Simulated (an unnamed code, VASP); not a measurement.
Sn: VASP beside the unnamed code

```xyz
2
Lattice="0.0000 3.2244 3.2244 3.2244 0.0000 3.2244 3.2244 3.2244 0.0000" Properties=species:S:1:pos:R:3 pbc="T T T"
Sn    0.0000    0.0000    0.0000
Sn    1.6122    1.6122    1.6122
```

Alike in both runs: task single point; functional PBE; k mesh 12 × 12 × 12; occupations gaussian, width 0.1 eV; no spin polarisation.

```csv
,VASP,unnamed code
version,VASP 6.6.1,unnamed code
potentials or method,"VASP PAW PBE potentials, release 64 (Sn_d)","scalar-relativistic, plane waves, PAW"
plane-wave cutoff (eV),520,420
valence electrons in the cell,28,28
```

|  | VASP | unnamed code | unnamed code less VASP |
| --- | --- | --- | --- |
| gap on the k mesh at the Fermi level (eV) | none | none | - |
| pressure (GPa) | 4.2 | 4.2 | +0.06 |

A gap of «none» marks a metal or a gap that the smearing closes.

Run times:

- unnamed code: 4.8 s of wall time on 1 thread of an Arm Neoverse V1, started by `dft run input.yaml --threads 1 --pin off --max-ram 2560MiB --backend cpu --events-out ev --progress --plain --runs-dir out`.

Each time is that of a single run on a shared host, so it is rough. A run may also have computed things that aren't shown. The unnamed code was a development build. These times show the scale of the cost.
